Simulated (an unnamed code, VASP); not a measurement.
NiO: VASP beside the unnamed code

The input INCAR:

```
PREC = Accurate
ENCUT = 700
EDIFF = 1E-6
ISMEAR = -5
SIGMA = 0.1
LREAL = F
LASPH = T
NELM = 200
ALGO = Normal
ISIF = 2
LWAVE = F
LCHARG = F
ISPIN = 2
MAGMOM = 2 0
LORBIT = 11
LMAXMIX = 4
LDAU = T
LDAUTYPE = 2
LDAUL = 2 -1
LDAUU = 6.2 0
LDAUJ = 0 0
LDAUPRINT = 1
GGA = PE
NBANDS = 23
GGA_COMPAT = F
```

Contents of KPOINTS:

```
regular mesh
0
Gamma
  10 10 10
```

POSCAR

```
NiO
1.0
    0.0000000000      2.0913095126      2.0913095126
    2.0913095126      0.0000000000      2.0913095126
    2.0913095126      2.0913095126      0.0000000000
Ni O
1 1
Direct
    0.0000000000      0.0000000000      0.0000000000
    0.5000000000      0.5000000000      0.5000000000
```

Input for the unnamed code:

```yaml
crystal:
  lattice:
    - [0.0, 2.0913095126, 2.0913095126]
    - [2.0913095126, 0.0, 2.0913095126]
    - [2.0913095126, 2.0913095126, 0.0]
  atoms:
    - { symbol: Ni, position: [0.0, 0.0, 0.0], spin: 2.0 }
    - { symbol: O, position: [0.5, 0.5, 0.5] }
basis:
  ecutwfc: 420
  ecutrho_ratio: 4
kpoints:
  mp_grid: { grid: [10, 10, 10] }
hamiltonian:
  xc: pbe
  hubbard: { sites: [{ species: Ni, l: d, u_eff: 6.2 }] }
scf:
  occupations: { method: tetrahedron }
  lower_state_search: full
output:
  forces: true
  stress: true
magnetization:
  spin_polarized: true
```

Alike in both runs: task single point; functional PBE; k mesh 10 × 10 × 10; occupations tetrahedron; collinear spin; Hubbard terms Ni d U = 6.2 eV.

```csv
,VASP,unnamed code
version,VASP 6.6.1,unnamed code
potentials or method,"VASP PAW PBE potentials, release 64 (Ni_sv_GW, O)","scalar-relativistic, plane waves, PAW"
plane-wave cutoff (eV),700,420
valence electrons in the cell,24,24
```

|  | VASP | unnamed code | unnamed code less VASP |
| --- | --- | --- | --- |
| gap on the k mesh at the Fermi level (eV) | 2.31 | 2.24 | -0.071 |
| pressure (GPa) | 9.7 | 12.5 | +2.76 |
| net moment per atom (μB) | 1.00 | 1.00 | 0.000 |
| size of the moment on the site where the two differ most (μB) | 1.79 | 1.72 | -0.068 |

Site moments also hang on the region over which each program counts them. The programs project onto different local orbitals, so the same U acts differently, and such runs can settle in different states. The unnamed code's warnings: band table not solved further, stability check not made, tetrahedron derivatives may miss energy slope.

How long it took:

- unnamed code: 1.6 s of wall time on 4 threads of an Arm Neoverse V1, started by `dft run input.yaml --threads 4 --pin off --max-ram 8192MiB --backend cpu --events-out ev --progress --plain --runs-dir out`.

Each time is that of a single run on a shared host, so it is rough. A run may also have computed things that aren't shown. The unnamed code was a development build.
